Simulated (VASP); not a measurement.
# Ta2F in VASP: notebook

Ta2F is run at these levels: PBE; tasks: single point.

Program: VASP 6.6.1. These are calculated values, not measurements. Logs are shortened: lines on timing, memory, paths and dates and some standing lists are left out, and cuts for length are marked.

**1. The cell of the first run**

It takes space group P4/mmm (No. 123, tetragonal). The conventional cell has a = 2.757 Å, b = 2.757 Å, c = 6.978 Å, α = 90.00°, β = 90.00°, γ = 90.00°. Ta (site symmetry 4mm) has 1 F at 2.09 Å and 5 Ta at 2.76 to 2.80 Å within 2.8 Å. F (site symmetry 4/mmm) has 2 Ta at 2.09 Å and 4 F at 2.76 Å within 2.8 Å.

The cell was generated, and may not be a known phase.

**2. Single point, PBE**

The input, INCAR:

```
SYSTEM = Ta2F
  ALGO = Normal
  EDIFF = 1E-6
  ENCUT = 520
  GGA = PE
  ISIF = 2
  ISMEAR = 0
  LASPH = .TRUE.
  LCHARG = .FALSE.
  LREAL = .FALSE.
  LWAVE = .FALSE.
  NBANDS = 22
  NELM = 60
  PREC = Accurate
  SIGMA = 0.1
```

The input, KPOINTS:

```
k-points
0
G
  6 6 4
  0 0 0
```

The input, POSCAR:

```
Ta2F
1.0
    2.7567820518      0.0000000000      0.0000000000
    0.0000000000      2.7567820518      0.0000000000
    0.0000000000      0.0000000000      6.9776855220
Ta F
2 1
Direct
    0.0000000000      0.0000000000      0.3127393092
    0.0000000000      0.0000000000      0.7134551431
    0.0000000000      0.0000000000      0.0130999577
```

Potentials or basis: VASP PAW PBE potentials, release 64 (Ta_pv, F).

Run with:

```console
> cat potpaw_PBE.64/Ta_pv/POTCAR potpaw_PBE.64/F/POTCAR > POTCAR
> mpirun -np 1 vasp_std > vasp.out
```

OUTCAR:

```text
SYSTEM = Ta2F
   EDIFF = 1E-6
   ENCUT = 520
   GGA = PE
   ISIF = 2
   ISMEAR = 0
   LASPH = .TRUE.
   LREAL = .FALSE.
   NELM = 60
   PREC = Accurate

 ion  position               nearest neighbor table
   1  0.000  0.000  0.313-   3 2.09   2 2.80
   2  0.000  0.000  0.713-   3 2.09   1 2.80
   3  0.000  0.000  0.013-   1 2.09   2 2.09

  LATTYP: Found a simple tetragonal cell.
 ALAT       =     2.7567820518
 C/A-ratio  =     2.5310979943

  Lattice vectors:

 A1 = (   2.7567820518,   0.0000000000,   0.0000000000)
 A2 = (   0.0000000000,   2.7567820518,   0.0000000000)
 A3 = (   0.0000000000,   0.0000000000,   6.9776855220)

Analysis of symmetry for initial positions (statically):
=====================================================================
 Subroutine PRICEL returns:
 Original cell was already a primitive cell.

 Routine SETGRP: Setting up the symmetry group for a
 simple tetragonal supercell.

 Subroutine GETGRP returns: Found 16 space group operations
 (whereof  8 operations were pure point group operations)
 out of a pool of 16 trial point group operations.

The static configuration has the point symmetry C_4v.
 The point group associated with its full space group is D_4h.

Analysis of symmetry for dynamics (positions and initial velocities):
=====================================================================
 Subroutine PRICEL returns:
 Original cell was already a primitive cell.

 Routine SETGRP: Setting up the symmetry group for a
 simple tetragonal supercell.

 Subroutine GETGRP returns: Found 16 space group operations
 (whereof  8 operations were pure point group operations)
 out of a pool of 16 trial point group operations.

The dynamic configuration has the point symmetry C_4v.
 The point group associated with its full space group is D_4h.

 Subroutine INISYM returns: Found 16 space group operations
 (whereof  8 operations are pure point group operations),
 and found     1 'primitive' translations

----------------------------------------------------------------------------------------

                                     Primitive cell

  volume of cell :      53.0293

  direct lattice vectors                    reciprocal lattice vectors
     2.756782052  0.000000000  0.000000000     0.362741770  0.000000000  0.000000000
     0.000000000  2.756782052  0.000000000     0.000000000  0.362741770  0.000000000
     0.000000000  0.000000000  6.977685522     0.000000000  0.000000000  0.143313997

  length of vectors
     2.756782052  2.756782052  6.977685522     0.362741770  0.362741770  0.143313997

  position of ions in fractional coordinates (direct lattice)
     0.000000000  0.000000000  0.312739309
     0.000000000  0.000000000  0.713455143
     0.000000000  0.000000000  0.013099958

  ion indices of the primitive-cell ions
   primitive index   ion index
                 1           1
                 2           2
                 3           3

----------------------------------------------------------------------------------------

 KPOINTS: k-points

Automatic generation of k-mesh.
 Grid dimensions read from file:
 generate k-points for:    6    6    4

 Generating k-lattice:

  Cartesian coordinates                     Fractional coordinates (reciprocal lattice)
     0.060456962  0.000000000  0.000000000     0.166666667  0.000000000  0.000000000
     0.000000000  0.060456962  0.000000000     0.000000000  0.166666667  0.000000000
     0.000000000  0.000000000  0.035828499     0.000000000  0.000000000  0.250000000

  Length of vectors
     0.060456962  0.060456962  0.035828499

  Shift w.r.t. Gamma in fractional coordinates (k-lattice)
     0.000000000  0.000000000  0.000000000

 Subroutine IBZKPT returns following result:
 ===========================================

 Found     30 irreducible k-points:

 Following reciprocal coordinates:
            Coordinates               Weight
  0.000000  0.000000  0.000000      1.000000
  0.166667  0.000000  0.000000      4.000000
  0.333333  0.000000  0.000000      4.000000
  0.500000  0.000000  0.000000      2.000000
  0.166667  0.166667  0.000000      4.000000
  0.333333  0.166667  0.000000      8.000000
[... 16 lines left out ...]
  0.333333  0.000000  0.500000      4.000000
  0.500000  0.000000  0.500000      2.000000
 [... further k-points ...]
   k-points           NKPTS =     30   k-points in BZ     NKDIM =     30   number of bands    NBANDS=     22
   number of dos      NEDOS =    301   number of ions     NIONS =      3
   total plane-waves  NPLWV =  31104
   dimension x,y,z NGX =    24 NGY =   24 NGZ =   54
   dimension x,y,z NGXF=    48 NGYF=   48 NGZF=  108
   ions per type =               2   1
   NGX,Y,Z   is equivalent  to a cutoff of  14.47, 14.47, 12.87 a.u.
   NGXF,Y,Z  is equivalent  to a cutoff of  28.95, 28.95, 25.73 a.u.
 SYSTEM =  Ta2F
   PREC   = accura    normal or accurate (medium, high low for compatibility)
   ISTART =      0    job   : 0-new  1-cont  2-samecut
   ICHARG =      2    charge: 1-file 2-atom 10-const
   ISPIN  =      1    spin polarized calculation?
   LNONCOLLINEAR =      F non collinear calculations
   LSORBIT =      F    spin-orbit coupling
   LASPH  =      T    aspherical Exc in radial PAW
   ENCUT  =  520.0 eV  38.22 Ry    6.18 a.u.   5.13  5.13 12.97*2*pi/ulx,y,z
   NELM   =     60;   NELMIN=  2; NELMDL= -5     # of ELM steps
   EDIFF  = 0.1E-05   stopping-criterion for ELM
   LREAL  =      F    real-space projection
   EDIFFG = 0.1E-04   stopping-criterion for IOM
   NSW    =      0    number of steps for IOM
   IBRION =     -1    ionic relax: 0-MD 1-quasi-New 2-CG
   NFREE  =      0    steps in history (QN), initial steepest desc. (CG)
   ISIF   =      2    stress and relaxation
   ISYM   =      2    0-nonsym 1-usesym 2-fastsym
   POTIM  = 0.5000    time-step for ionic-motion
   TEBEG  =    0.0;   TEEND  =   0.0 temperature during run
   PSTRESS=    0.0 pullay stress
   NELECT =      29.0000    total number of electrons
   NUPDOWN=      -1.0000    fix difference up-down
   EMIN   =  10.00;   EMAX   =-10.00  energy-range for DOS
   EFERMI =   0.00;   METHOD = LEGACY
   ISMEAR =     0;   SIGMA  =   0.10  broadening in eV -4-tet -1-fermi 0-gaus
   EFERMI_NEDOS =   21; number of points for ismear=-14 and -15
   IALGO  =     38    algorithm
   IMIX   =      4    mixing-type and parameters
     AMIX     =   0.40;   BMIX     =  1.00
     AMIX_MAG =   1.60;   BMIX_MAG =  1.00
  volume/ion in A,a.u.               =      17.68       119.29
  Fermi-wavevector in a.u.,A,eV,Ry     =   1.338758  2.529886 24.385354  1.792273
  Thomas-Fermi vector in A             =   2.467203
   LORBIT       =      0    0 simple, 1 ext, 2 COOP (PROOUT), +10 PAW based schemes
   GGA     = PE    functional components
   LHFCALC =     F    Hartree Fock is set to
   AEXX    =    0.0000 exact exchange contribution
   IVDW    =     0    specifies the selected vdW correction
   LEPSILON=     F    determine dielectric tensor
   LRPA    =     F    only Hartree local field effects (RPA)
 non-spin polarized calculation
 Gauss-broadening in eV      SIGMA  =   0.10
  energy-cutoff  :      520.00
  volume of cell :       53.03
 maximum number of plane-waves:      1450
 NGX is ok and might be reduce to    24

 number of electron      29.0000003 magnetization

 Free energy of the ion-electron system (eV)
  ---------------------------------------------------
  ext. energy  EPLUGINS =         0.00000000
  ---------------------------------------------------
  free energy    TOTEN  =       -26.16753100 eV

  energy without entropy =      -26.15305412  energy(sigma->0) =      -26.16029256

 E-fermi :   4.2811     XC(G=0): -11.1860

 val. band max:        4.1040919913   @ k =   0.3333   0.0000   0.0000
 cond. band min:       4.2880115511   @ k =   0.5000   0.1667   0.2500
 fundamental gap:      0.1839195598
 Fermi energy:         4.2811241058

 k-point     1 :       0.0000    0.0000    0.0000
  band No.  band energies     occupation
      1     -30.9800      2.00000
      2     -30.4227      2.00000
      3     -29.7567      2.00000
      4     -29.7567      2.00000
      5     -29.7128      2.00000
      6     -29.7128      2.00000
[... 14 lines left out ...]
     21       9.8710      0.00000
     22      10.0463      0.00000

 k-point     2 :       0.1667    0.0000    0.0000
  band No.  band energies     occupation
      1     -30.9455      2.00000
      2     -30.3950      2.00000
      3     -30.0465      2.00000
      4     -29.9960      2.00000
      5     -29.7322      2.00000
      6     -29.6888      2.00000
[... 14 lines left out ...]
     21       8.7305      0.00000
     22       9.0112      0.00000

 k-point     3 :       0.3333    0.0000    0.0000
  band No.  band energies     occupation
      1     -30.8757      2.00000
      2     -30.5935      2.00000
      3     -30.5324      2.00000
      4     -30.3382      2.00000
      5     -29.6828      2.00000
      6     -29.6406      2.00000
[... 14 lines left out ...]
     21       8.8274      0.00000
     22      10.5567      0.00000

 k-point     4 :       0.5000    0.0000    0.0000
  band No.  band energies     occupation
      1     -30.8526      2.00000
      2     -30.8404      2.00000
      3     -30.7862      2.00000
      4     -30.3102      2.00000
      5     -29.6578      2.00000
      6     -29.6162      2.00000
[... 14 lines left out ...]
     21       8.9528      0.00000
     22      11.8242      0.00000

 k-point     5 :       0.1667    0.1667    0.0000
  band No.  band energies     occupation
      1     -30.9116      2.00000
      2     -30.3677      2.00000
      3     -30.0308      2.00000
      4     -30.0066      2.00000
      5     -29.9798      2.00000
      6     -29.9580      2.00000
[... 417 lines left out ...]
 k-point    22 :       0.1667    0.0000    0.5000
  band No.  band energies     occupation
      1     -30.8715      2.00000
      2     -30.4805      2.00000
      3     -30.0455      2.00000
      4     -29.9970      2.00000
      5     -29.7313      2.00000
      6     -29.6897      2.00000
[... 14 lines left out ...]
     21       8.8936      0.00000
     22       9.0748      0.00000

 k-point    23 :       0.3333    0.0000    0.5000
  band No.  band energies     occupation
      1     -30.8043      2.00000
      2     -30.5921      2.00000
      3     -30.5343      2.00000
      4     -30.4199      2.00000
      5     -29.6820      2.00000
      6     -29.6413      2.00000
[... 14 lines left out ...]
     21       9.1194      0.00000
     22       9.2278      0.00000

 k-point    24 :       0.5000    0.0000    0.5000
  band No.  band energies     occupation
      1     -30.8511      2.00000
      2     -30.7878      2.00000
      3     -30.7702      2.00000
      4     -30.3908      2.00000
      5     -29.6571      2.00000
      6     -29.6170      2.00000
[... 14 lines left out ...]
     21       9.3451      0.00000
     22       9.5112      0.00000

 [... further k-points ...]

------------------------ aborting loop because EDIFF is reached ----------------------------------------

  FORCE on cell =-STRESS in cart. coord.  units (eV):
  Direction    XX          YY          ZZ          XY          YZ          ZX
  --------------------------------------------------------------------------------------
  -------------------------------------------------------------------------------------
  Total       -0.0144192     -0.0144192      0.1196983      0.0000000     -0.0000000      0.0000000
  in kB       -0.4356492     -0.4356492      3.6164494      0.0000000     -0.0000000      0.0000000
  external PRESSURE =       0.9150503 kB  Pullay stress =       0.0000000 kB

 VOLUME and BASIS-vectors are now :
 -----------------------------------------------------------------------------
  energy-cutoff  :      520.00
  volume of cell :       53.03
      direct lattice vectors                 reciprocal lattice vectors
     2.756782052  0.000000000  0.000000000     0.362741770  0.000000000  0.000000000
     0.000000000  2.756782052  0.000000000     0.000000000  0.362741770  0.000000000
     0.000000000  0.000000000  6.977685522     0.000000000  0.000000000  0.143313997

 POSITION                                       TOTAL-FORCE (eV/Angst)
 -----------------------------------------------------------------------------------
      0.00000      0.00000      2.18220         0.000000      0.000000      0.043334
      0.00000      0.00000      4.97827        -0.000000      0.000000     -0.043334
      0.00000      0.00000      0.09141         0.000000     -0.000000      0.000000
 -----------------------------------------------------------------------------------
    total drift:                               -0.000000      0.000000      0.009100

  FREE ENERGIE OF THE ION-ELECTRON SYSTEM (eV)
  ---------------------------------------------------
  free  energy   TOTEN  =       -26.1675309966 eV

  energy  without entropy=      -26.1530541155  energy(sigma->0) =      -26.16029256
```

Wall time 14 s (1 thread of Intel Xeon 6975P-C (Granite Rapids), shared host); peak memory 0.19 GiB.

Results:

- Free energy: -26.1675 eV
- Pressure: 0.1 GPa
- Largest force: 0.043 eV/Å
- Band gap on the k mesh: zero (an odd number of electrons rules out a gap without spin polarisation)

Forces in eV/Å, atoms in the order of the input:
```
Ta   0.000  0.000  0.043
Ta   0.000  0.000 -0.043
F    0.000  0.000  0.000
```

Caveat: the k points lie up to 0.38 Å⁻¹ apart, too coarse for converged energies and pressures of a metal; spin-orbit coupling is left out, which moves the levels of the heavy elements.

(Continued in part 2 of 2.)

The gap in the log of VASP goes by the Fermi energy; the results here count the filled bands.